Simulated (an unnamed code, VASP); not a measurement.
**Ir in VASP and in the unnamed code**

```xyz
4
Lattice="2.6970 0.0000 0.0000 -1.3485 2.3357 0.0000 0.0000 0.0000 8.8112" Properties=species:S:1:pos:R:3 pbc="T T T"
Ir    1.3485    2.3357    8.8112
Ir    1.3485    2.3357    4.4056
Ir    0.0000    1.5571    2.2028
Ir    1.3485    0.7786    6.6084
```

Alike in both runs: task single point; functional LDA; k mesh 15 × 15 × 4; occupations fermi-dirac, width 0.1 eV; no spin polarisation.

|  | VASP | unnamed code |
| --- | --- | --- |
| version | VASP 6.6.1 | unnamed code |
| potentials or method | VASP PAW LDA potentials, release 64 (Ir_sv_GW) | plane waves (420 eV) with PAW, scalar-relativistic |
| plane-wave cutoff (eV) | 560 | 420 |
| valence electrons in the cell | 68 | 68 |

```csv
,VASP,unnamed code,unnamed code less VASP
pressure (GPa),-0.5,-0.1,+0.39
```

The unnamed code warns that its potentials were made for another functional, while VASP's fit it. LDA's correlation is that of Perdew and Zunger in VASP and of Perdew and Wang (1992) in the unnamed code.

Spin-orbit coupling is off throughout.
